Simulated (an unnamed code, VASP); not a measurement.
## One calculation of MgGe2, two programs

```
Mg Ge
1.0
     1.98924    1.14849    4.70572
    -1.98924    1.14849    4.70572
     0.00000   -2.29698    4.70572
Mg Ge
1 2
Direct
  0.00000 0.00000 0.00000
  0.79124 0.79124 0.79124
  0.20876 0.20876 0.20876
```

Alike in both runs: functional PBE; k mesh 12 × 12 × 12; occupations gaussian, width 0.1 eV; no spin polarisation.

The unnamed code relaxed the structure, and its values are those at the end. VASP's run is a single point on that final structure, the one shown.

|  | VASP | unnamed code |
| --- | --- | --- |
| version | VASP 6.6.1 | unnamed code |
| potentials or method | VASP PAW PBE potentials, release 64 (Mg, Ge_d), cutoff 520 eV | scalar-relativistic, plane waves, PAW |
| valence electrons in the cell | 30 | 38 |

|  | VASP | unnamed code | unnamed code less VASP |
| --- | --- | --- | --- |
| gap on the k mesh at the Fermi level (eV) | none | none | - |
| pressure (GPa) | -0.1 | 0.0 | +0.08 |
| rms of the force components (eV/Å) | 0.007 | 0.001 | -0.0055 |

A gap of «none» marks a metal or a gap that the smearing closes. The functional is the same, so the differences come from potentials, cutoffs and numerics. VASP's potentials hold 30 valence electrons a cell and the unnamed code's 38, so a difference there can come from the potentials and not from the codes.
